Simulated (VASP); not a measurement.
# Lu3Au (Im-3m) in VASP: further runs

Runs on Lu3Au. Level: PBE. Tasks: single point.

Everything below comes from runs of VASP 6.6.1. Logs are shortened: lines on timing, memory, paths and dates and some standing lists are left out, and cuts for length are marked.

## Step 1: The cell of the first run

It takes space group Im-3m (No. 229, cubic). Conventional cell: a = 5.958 Å, b = 5.958 Å, c = 5.958 Å, α = 90.00°, β = 90.00°, γ = 90.00°. Within 3.9 Å of Lu (site symmetry 4/mmm) lie 4 Lu at 2.98 Å and 2 Au at 2.98 Å. Au (site symmetry m-3m) has 6 Lu at 2.98 Å within 3.9 Å.

The cell was generated, and may not be a known phase.

## Step 2: Single point, PBE

INCAR

```
SYSTEM = Lu3Au
ALGO = Normal ; EDIFF = 1E-6
ENCUT = 520 ; GGA = PE
ISIF = 2 ; ISMEAR = 0
LASPH = .TRUE. ; LCHARG = .TRUE.
LELF = .TRUE. ; LREAL = .FALSE.
LVHAR = .TRUE. ; LWAVE = .FALSE.
NBANDS = 51 ; NELM = 60
PREC = Accurate ; SIGMA = 0.1
```

KPOINTS

```
k-points
0
G
  4 4 4
  0 0 0
```

POSCAR

```
Lu3Au
1.0
   -2.9792342000      2.9792342000      2.9792342000
    2.9792342000     -2.9792342000      2.9792342000
    2.9792342000      2.9792342000     -2.9792342000
Lu Au
3 1
Direct
    0.0000000000      0.5000000000      0.5000000000
    0.5000000000      0.0000000000      0.5000000000
    0.5000000000      0.5000000000      0.0000000000
    0.0000000000      0.0000000000      0.0000000000
```

Potentials or basis: VASP PAW PBE potentials, release 64 (Lu, Au).

Started as:

```bash
> cat potpaw_PBE.64/Lu/POTCAR potpaw_PBE.64/Au/POTCAR > POTCAR
> mpirun -np 1 vasp_std > vasp.out
```

OUTCAR:

```text
SYSTEM = Lu3Au
   EDIFF = 1E-6
   ENCUT = 520
   GGA = PE
   ISIF = 2
   ISMEAR = 0
   LASPH = .TRUE.
   LREAL = .FALSE.
   NELM = 60
   PREC = Accurate

 ion  position               nearest neighbor table
   1  0.000  0.500  0.500-   2 2.98   3 2.98   4 2.98   4 2.98   3 2.98   2 2.98
   2  0.500  0.000  0.500-   1 2.98   3 2.98   4 2.98   3 2.98   4 2.98   1 2.98
   3  0.500  0.500  0.000-   1 2.98   2 2.98   4 2.98   2 2.98   1 2.98   4 2.98
   4  0.000  0.000  0.000-   1 2.98   2 2.98   3 2.98   1 2.98   2 2.98   3 2.98

  LATTYP: Found a body centered cubic cell.
 ALAT       =     5.9584684000

  Lattice vectors:

 A1 = (  -2.9792342000,   2.9792342000,   2.9792342000)
 A2 = (   2.9792342000,  -2.9792342000,   2.9792342000)
 A3 = (   2.9792342000,   2.9792342000,  -2.9792342000)

Analysis of symmetry for initial positions (statically):
=====================================================================
 Subroutine PRICEL returns:
 Original cell was already a primitive cell.

 Routine SETGRP: Setting up the symmetry group for a
 body centered cubic supercell.

 Subroutine GETGRP returns: Found 48 space group operations
 (whereof 48 operations were pure point group operations)
 out of a pool of 48 trial point group operations.

The static configuration has the point symmetry O_h .

Analysis of symmetry for dynamics (positions and initial velocities):
=====================================================================
 Subroutine PRICEL returns:
 Original cell was already a primitive cell.

 Routine SETGRP: Setting up the symmetry group for a
 body centered cubic supercell.

 Subroutine GETGRP returns: Found 48 space group operations
 (whereof 48 operations were pure point group operations)
 out of a pool of 48 trial point group operations.

The dynamic configuration has the point symmetry O_h .

 Subroutine INISYM returns: Found 48 space group operations
 (whereof 48 operations are pure point group operations),
 and found     1 'primitive' translations

----------------------------------------------------------------------------------------

                                     Primitive cell

  volume of cell :     105.7728

[... 69 lines left out ...]
   ISPIN  =      1    spin polarized calculation?
   LNONCOLLINEAR =      F non collinear calculations
   LSORBIT =      F    spin-orbit coupling
   LASPH  =      T    aspherical Exc in radial PAW
   ENCUT  =  520.0 eV  38.22 Ry    6.18 a.u.   9.59  9.59  9.59*2*pi/ulx,y,z
   NELM   =     60;   NELMIN=  2; NELMDL= -5     # of ELM steps
   EDIFF  = 0.1E-05   stopping-criterion for ELM
   LREAL  =      F    real-space projection
   EDIFFG = 0.1E-04   stopping-criterion for IOM
   NSW    =      0    number of steps for IOM
   IBRION =     -1    ionic relax: 0-MD 1-quasi-New 2-CG
   NFREE  =      0    steps in history (QN), initial steepest desc. (CG)
   ISIF   =      2    stress and relaxation
   ISYM   =      2    0-nonsym 1-usesym 2-fastsym
   POTIM  = 0.5000    time-step for ionic-motion
   TEBEG  =    0.0;   TEEND  =   0.0 temperature during run
   PSTRESS=    0.0 pullay stress
   NELECT =      86.0000    total number of electrons
   NUPDOWN=      -1.0000    fix difference up-down
   EMIN   =  10.00;   EMAX   =-10.00  energy-range for DOS
   EFERMI =   0.00;   METHOD = LEGACY
   ISMEAR =     0;   SIGMA  =   0.10  broadening in eV -4-tet -1-fermi 0-gaus
   EFERMI_NEDOS =   21; number of points for ismear=-14 and -15
   IALGO  =     38    algorithm
   IMIX   =      4    mixing-type and parameters
     AMIX     =   0.40;   BMIX     =  1.00
     AMIX_MAG =   1.60;   BMIX_MAG =  1.00
  volume/ion in A,a.u.               =      26.44       178.45
  Fermi-wavevector in a.u.,A,eV,Ry     =   1.527975  2.887455 31.765639  2.334709
  Thomas-Fermi vector in A             =   2.635798
   LORBIT       =      0    0 simple, 1 ext, 2 COOP (PROOUT), +10 PAW based schemes
   GGA     = PE    functional components
   LHFCALC =     F    Hartree Fock is set to
   AEXX    =    0.0000 exact exchange contribution
   IVDW    =     0    specifies the selected vdW correction
   LEPSILON=     F    determine dielectric tensor
   LRPA    =     F    only Hartree local field effects (RPA)
 non-spin polarized calculation
 Gauss-broadening in eV      SIGMA  =   0.10
  energy-cutoff  :      520.00
  volume of cell :      105.77
 maximum number of plane-waves:      2899
 NGX is ok and might be reduce to    40

 number of electron      86.0000034 magnetization

 Free energy of the ion-electron system (eV)
  ---------------------------------------------------
  ext. energy  EPLUGINS =         0.00000000
  ---------------------------------------------------
  free energy    TOTEN  =       -15.39679138 eV

  energy without entropy =      -15.35469527  energy(sigma->0) =      -15.37574332

 E-fermi :   3.2221     XC(G=0): -10.8689

 val. band max:        3.1869142717   @ k =   0.5000   0.5000   0.2500
 cond. band min:       3.2368317572   @ k =   0.5000   0.0000   0.0000
 fundamental gap:      0.0499174855
 Fermi energy:         3.2221119507

 k-point     1 :       0.0000    0.0000    0.0000
  band No.  band energies     occupation
      1     -53.2083      2.00000
      2     -53.1093      2.00000
      3     -53.1093      2.00000
      4     -24.3801      2.00000
      5     -24.3801      2.00000
      6     -24.3801      2.00000
[... 421 lines left out ...]
     50       7.1146      0.00000
     51       7.1146      0.00000

------------------------ aborting loop because EDIFF is reached ----------------------------------------

  FORCE on cell =-STRESS in cart. coord.  units (eV):
  Direction    XX          YY          ZZ          XY          YZ          ZX
  --------------------------------------------------------------------------------------
  -------------------------------------------------------------------------------------
  Total        1.3563223      1.3563223      1.3563223      0.0000000      0.0000000      0.0000000
  in kB       20.5446890     20.5446890     20.5446890      0.0000000      0.0000000      0.0000000
  external PRESSURE =      20.5446890 kB  Pullay stress =       0.0000000 kB

 VOLUME and BASIS-vectors are now :
 -----------------------------------------------------------------------------
  energy-cutoff  :      520.00
  volume of cell :      105.77
      direct lattice vectors                 reciprocal lattice vectors
    -2.979234200  2.979234200  2.979234200     0.000000000  0.167828363  0.167828363
     2.979234200 -2.979234200  2.979234200     0.167828363  0.000000000  0.167828363
     2.979234200  2.979234200 -2.979234200     0.167828363  0.167828363  0.000000000

 POSITION                                       TOTAL-FORCE (eV/Angst)
 -----------------------------------------------------------------------------------
      2.97923      0.00000      0.00000        -0.000000     -0.000000     -0.000000
      0.00000      2.97923      0.00000        -0.000000      0.000000     -0.000000
      0.00000      0.00000      2.97923         0.000000     -0.000000      0.000000
      0.00000      0.00000      0.00000        -0.000000     -0.000000      0.000000
 -----------------------------------------------------------------------------------
    total drift:                               -0.000000     -0.000000      0.000000

  FREE ENERGIE OF THE ION-ELECTRON SYSTEM (eV)
  ---------------------------------------------------
  free  energy   TOTEN  =       -15.3967913773 eV

  energy  without entropy=      -15.3546952686  energy(sigma->0) =      -15.37574332
```

OSZICAR:

```text
N       E                     dE             d eps       ncg     rms          rms(c)
DAV:   1     0.807887020154E+03    0.80789E+03   -0.30185E+04  1235   0.556E+03
DAV:   2     0.111045029903E+03   -0.69684E+03   -0.66919E+03  1048   0.910E+02
DAV:   3     0.478445969118E+00   -0.11057E+03   -0.10685E+03   892   0.211E+02
DAV:   4    -0.156369084747E+02   -0.16115E+02   -0.15828E+02  1322   0.629E+01
DAV:   5    -0.164902066726E+02   -0.85330E+00   -0.85035E+00  1224   0.134E+01    0.877E+00
DAV:   6    -0.156641081950E+02    0.82610E+00   -0.10416E+01  1084   0.159E+01    0.565E+00
DAV:   7    -0.154016564126E+02    0.26245E+00   -0.79750E-01  1330   0.178E+01    0.243E+00
DAV:   8    -0.154221622631E+02   -0.20506E-01   -0.72407E-01  1148   0.646E+00    0.129E+00
DAV:   9    -0.153957923374E+02    0.26370E-01   -0.17796E-01  1109   0.418E+00    0.268E-01
DAV:  10    -0.153970522534E+02   -0.12599E-02   -0.14460E-02  1209   0.170E+00    0.213E-01
DAV:  11    -0.153971158492E+02   -0.63596E-04   -0.38453E-03  1136   0.513E-01    0.127E-01
DAV:  12    -0.153967576604E+02    0.35819E-03   -0.12907E-03  1340   0.410E-01    0.165E-02
DAV:  13    -0.153967881587E+02   -0.30498E-04   -0.34869E-04  1072   0.111E-01    0.164E-02
DAV:  14    -0.153967930656E+02   -0.49069E-05   -0.58101E-05   862   0.404E-02    0.106E-02
DAV:  15    -0.153967915526E+02    0.15131E-05   -0.10342E-06   540   0.210E-02    0.615E-03
DAV:  16    -0.153967913773E+02    0.17532E-06   -0.61963E-06   632   0.135E-02
   1 F= -.15396791E+02 E0= -.15375743E+02  d E =-.420961E-01
```

Wall time 64 s (1 thread of AMD EPYC 7R43 (Zen 3), shared host); peak memory 0.22 GiB.

Results:

```
Free energy            : -15.3968 eV
Pressure               : 2.1 GPa
Band gap on the k mesh : zero (bands 43 and 44 overlap by 1.99 eV)
```

Caveat: the k points lie up to 0.37 Å⁻¹ apart, too coarse for converged energies and pressures of a metal; spin-orbit coupling is left out, which moves the levels of the heavy elements.

## Step 3: Single point, PBE

This run uses another cell than the first one, of 27.59 Å³/atom.

INCAR

```
SYSTEM = Lu3Au
PREC     = Accurate       ! precision mode
ENCUT    = 520            ! plane-wave cutoff, eV
EDIFF    = 1E-7           ! SCF threshold, eV
ISMEAR   = 0              ! smearing method
SIGMA    = 0.1            ! smearing width, eV
LREAL    = .FALSE.        ! projectors in reciprocal space
LASPH    = .TRUE.         ! aspherical terms in the spheres
NELM     = 100            ! most SCF steps
ALGO     = Fast           ! electronic algorithm
ISIF     = 2              ! what is computed and relaxed
LWAVE    = .FALSE.        ! write WAVECAR
LCHARG   = .TRUE.         ! write CHGCAR
GGA      = PE             ! functional
LELF     = .TRUE.         ! ELF
LVHAR    = .TRUE.       
NBANDS   = 51             ! bands
```

KPOINTS

```
Automatic mesh
0
G
  4 4 4
  0 0 0
```

POSCAR

```
Lu3Au
1.0
   -3.0217430274      3.0217430274      3.0217430274
    3.0217430274     -3.0217430274      3.0217430274
    3.0217430274      3.0217430274     -3.0217430274
Lu Au
3 1
Direct
    0.0000000000      0.5000000000      0.5000000000
    0.5000000000      0.0000000000      0.5000000000
    0.5000000000      0.5000000000      0.0000000000
    0.0000000000      0.0000000000      0.0000000000
```

Potentials or basis: VASP PAW PBE potentials, release 64 (Lu, Au).

Started as:

```bash
> cat potpaw_PBE.64/Lu/POTCAR potpaw_PBE.64/Au/POTCAR > POTCAR
> mpirun -np 1 vasp_std > vasp.out
```

OUTCAR:

```text
SYSTEM = Lu3Au
   PREC = Accurate
   ENCUT = 520
   EDIFF = 1E-7
   ISMEAR = 0
   LREAL = .FALSE.
   LASPH = .TRUE.
   NELM = 100
   ISIF = 2
   GGA = PE

 ion  position               nearest neighbor table
   1  0.000  0.500  0.500-   2 3.02   3 3.02   4 3.02   4 3.02   3 3.02   2 3.02
   2  0.500  0.000  0.500-   1 3.02   3 3.02   4 3.02   3 3.02   4 3.02   1 3.02
   3  0.500  0.500  0.000-   1 3.02   2 3.02   4 3.02   2 3.02   1 3.02   4 3.02
   4  0.000  0.000  0.000-   1 3.02   2 3.02   3 3.02   1 3.02   2 3.02   3 3.02

  LATTYP: Found a body centered cubic cell.
 ALAT       =     6.0434860548

[... 612 lines left out ...]
  --------------------------------------------------------------------------------------
  -------------------------------------------------------------------------------------
  Total       -0.6030243     -0.6030243     -0.6030243      0.0000000      0.0000000     -0.0000000
  in kB       -8.7541270     -8.7541270     -8.7541270      0.0000000      0.0000000     -0.0000000
  external PRESSURE =      -8.7541270 kB  Pullay stress =       0.0000000 kB

 VOLUME and BASIS-vectors are now :
 -----------------------------------------------------------------------------
  energy-cutoff  :      520.00
  volume of cell :      110.37
      direct lattice vectors                 reciprocal lattice vectors
    -3.021743027  3.021743027  3.021743027     0.000000000  0.165467413  0.165467413
     3.021743027 -3.021743027  3.021743027     0.165467413  0.000000000  0.165467413
     3.021743027  3.021743027 -3.021743027     0.165467413  0.165467413  0.000000000

 POSITION                                       TOTAL-FORCE (eV/Angst)
 -----------------------------------------------------------------------------------
      3.02174      0.00000      0.00000        -0.000000     -0.000000     -0.000000
      0.00000      3.02174      0.00000        -0.000000      0.000000     -0.000000
      0.00000      0.00000      3.02174         0.000000     -0.000000      0.000000
      0.00000      0.00000      0.00000        -0.000000     -0.000000     -0.000000
 -----------------------------------------------------------------------------------
    total drift:                               -0.000000     -0.000000      0.000000

  FREE ENERGIE OF THE ION-ELECTRON SYSTEM (eV)
  ---------------------------------------------------
  free  energy   TOTEN  =       -15.4288054501 eV

  energy  without entropy=      -15.3789515705  energy(sigma->0) =      -15.40387851
```

stdout:

```text
[... 33 lines left out ...]
 num prob  num prob  num prob  num prob  num prob  num prob  num prob  num prob  num prob  num prob  num prob  num prob  num prob  num prob  num prob  num prob  num prob  num prob  num prob  num prob  num prob  num prob  num prob  num prob  num prob  num prob  num prob  num prob  num prob  num prob  num prob  num prob  num prob  num prob RMM:  41    -0.154287600516E+02   -0.67929E-05   -0.74052E-05  1016   0.110E-02    0.349E-02
 num prob  num prob  num prob  num prob  num prob  num prob  num prob  num prob  num prob  num prob  num prob  num p
```

Wall time 8.1 min (1 thread of AMD EPYC 7R43 (Zen 3), shared host); peak memory 0.25 GiB.

Results:

```yaml
Free_energy: -15.4288 eV
Pressure: -0.9 GPa
Band_gap_on_the_k_mesh: zero (bands 43 and 44 overlap by 1.89 eV)
```

Levels at points of the mesh, in eV from the Fermi level:
| k point | band 40 | band 41 | band 42 | band 43 | band 44 | band 45 | band 46 | band 47 | band 48 | band 49 |
| --- | --- | --- | --- | --- | --- | --- | --- | --- | --- | --- |
| (0.00, 0.00, 0.00) | -1.30 | -0.47 | -0.47 | -0.44 | -0.44 | -0.44 | 2.97 | 2.97 | 2.97 | 4.36 |
| (0.50, 0.00, 0.00) | -3.54 | -1.26 | -0.06 | -0.01 | 0.33 | 1.04 | 1.15 | 1.15 | 1.99 | 2.12 |
| (0.50, 0.50, 0.50) | -2.05 | -2.05 | -0.38 | -0.38 | -0.38 | 0.13 | 0.57 | 0.57 | 0.57 | 3.78 |

Caveat: the k points lie up to 0.37 Å⁻¹ apart, too coarse for converged energies and pressures of a metal; spin-orbit coupling is left out, which moves the levels of the heavy elements.

The gap in the log of VASP goes by the Fermi energy; the results here count the filled bands.